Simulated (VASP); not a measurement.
Write the native input for VASP 6.6.1 that does the following.

```yaml
Task: electric field gradients
Functional: PBE
Potentials_or_basis: VASP PAW PBE potentials, release 64 (Rb_sv, In_d)
Cutoff: 520 eV
k_mesh: 7 × 7 × 7
Occupations: fermi-dirac, width 0.05 eV
Spin: no spin polarisation
Dipole_correction: no
Further_INCAR_settings: ALGO = Normal; EDIFF = 1e-08; NBANDS = 30
```

The structure of RbIn (NaTl type) lies in POSCAR:

```
RbIn
1.0
    0.0000000000      4.2184947032      4.2184947032
    4.2184947032      0.0000000000      4.2184947032
    4.2184947032      4.2184947032      0.0000000000
Rb In
2 2
Direct
    0.1250000000      0.1250000000      0.1250000000
   -0.1250000000     -0.1250000000     -0.1250000000
    0.3750000000      0.3750000000      0.3750000000
   -0.3750000000     -0.3750000000     -0.3750000000
```

The input as run:

INCAR

```
ALGO = Normal
EDIFF = 1E-8
ENCUT = 520
GGA = PE
ISIF = 2
ISMEAR = -1
LASPH = T
LCHARG = F
LEFG = T
LREAL = F
LWAVE = F
NBANDS = 30
NELM = 60
PREC = Accurate
SIGMA = 0.05
```

KPOINTS

```
k-points
0
Gamma
  7 7 7
```

Potentials or basis: VASP PAW PBE potentials, release 64 (Rb_sv, In_d).

The run is started by

```sh
$ cat potpaw_PBE.64/Rb_sv/POTCAR potpaw_PBE.64/In_d/POTCAR > POTCAR
$ mpirun -np 1 vasp_std > vasp.out
```

It gave:

```
Pressure                                : 0.0 GPa
Band gap on the k mesh                  : zero (bands 22 and 23 overlap by 0.51 eV)
Largest electric field gradient by atom : under 0.05 V/Å² on every atom
```

Caveat: spin-orbit coupling is left out, which moves the levels of the heavy elements.

It took 54 s on 1 thread of Intel(R) Xeon(R) 6975P-C (Granite Rapids) (shared host), peak memory 0.35 GiB.
